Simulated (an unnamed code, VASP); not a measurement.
One calculation of TiO2, two programs

The input INCAR:

```
SYSTEM = TiO2
ALGO = Normal
EDIFF = 1E-6
ENCUT = 600
GGA = PE
GGA_COMPAT = .FALSE.
ISIF = 2
ISMEAR = 0
LASPH = .TRUE.
LCHARG = .FALSE.
LDAU = .TRUE.
LDAUJ = 0 0
LDAUL = 2 -1
LDAUPRINT = 1
LDAUTYPE = 2
LDAUU = 4 0
LMAXMIX = 4
LREAL = .FALSE.
LWAVE = .FALSE.
NBANDS = 33
NELM = 200
PREC = Accurate
SIGMA = 0.05
```

KPOINTS

```
k-points
0
G
  8 8 8
  0 0 0
```

File POSCAR:

```
TiO2
1.0
   -1.8134000000      1.8134000000      5.2799000000
    1.8134000000     -1.8134000000      5.2799000000
    1.8134000000      1.8134000000     -5.2799000000
Ti O
2 4
Direct
    0.0000000000      0.0000000000      0.0000000000
    0.7500000000      0.2500000000      0.5000000000
    0.2052682436      0.2052682436      0.0000000000
    0.9552682436      0.4552682436      0.5000000000
    0.5447317564      0.0447317564      0.5000000000
    0.7947317564      0.7947317564      0.0000000000
```

Input for the unnamed code:

```yaml
crystal:
  lattice:
    - [-1.8134, 1.8134, 5.2799]
    - [1.8134, -1.8134, 5.2799]
    - [1.8134, 1.8134, -5.2799]
  atoms:
    - { symbol: Ti, position: [0.0, 0.0, 0.0] }
    - { symbol: Ti, position: [0.75, 0.25, 0.5] }
    - { symbol: O, position: [0.2052682436, 0.2052682436, 0.0] }
    - { symbol: O, position: [0.9552682436, 0.4552682436, 0.5] }
    - { symbol: O, position: [0.5447317564, 0.0447317564, 0.5] }
    - { symbol: O, position: [0.7947317564, 0.7947317564, 0.0] }
basis:
  ecutwfc: 520.0
kpoints:
  mp_grid: { grid: [8, 8, 8] }
hamiltonian:
  xc: pbe
  hubbard: { sites: [{ species: Ti, l: d, u_eff: 4.0 }] }
scf:
  occupations: { method: gaussian, width: 0.05 }
output:
  forces: true
  stress: true
  eigenvalues: true
```

Alike in both runs: task single point; functional PBE; k mesh 8 × 8 × 8; occupations gaussian, width 0.05 eV; no spin polarisation; Hubbard terms Ti d U = 4.0 eV.

|  | VASP | unnamed code |
| --- | --- | --- |
| version | VASP 6.6.1 | unnamed code |
| potentials or method | VASP PAW PBE potentials, release 64 (Ti_sv, O) | scalar-relativistic, plane waves, PAW |
| plane-wave cutoff (eV) | 600 | 520 |
| valence electrons in the cell | 48 | 48 |

```csv
,VASP,unnamed code,unnamed code less VASP
gap on the k mesh at the Fermi level (eV),2.89,2.79,-0.104
least direct gap on the mesh (eV),3.25,3.21,-0.037
pressure (GPa),14.0,9.3,-4.71
"traceless stress, the component that is largest in VASP (GPa)",-19.36,-16.47,+2.888
rms of the force components (eV/Å),0.518,0.511,-0.0071
```

The programs project onto different local orbitals, so the same U acts differently, and such runs can settle in different states. Atom by atom the forces differ by 0.007 eV/Å (rms over components).

How long it took:

|  | unnamed code | VASP |
| --- | --- | --- |
| wall time | 19 s | not given |
| run on | 2 threads | 1 core |
| processor | Intel Xeon at 2.5 GHz (Skylake/Cascade Lake) | virtual AMD Turin |
| launch command | `dft run input.yaml --threads 2 --pin off --max-ram 4096MiB --backend cpu --events-out ev --progress --plain --runs-dir out` | `mpirun -np 1 vasp_std > vasp.out` |

Each time is that of a single run on a host shared with other jobs, which can slow it. A time includes anything else that the run computed. The unnamed code was a development build. These times show the scale of the cost.
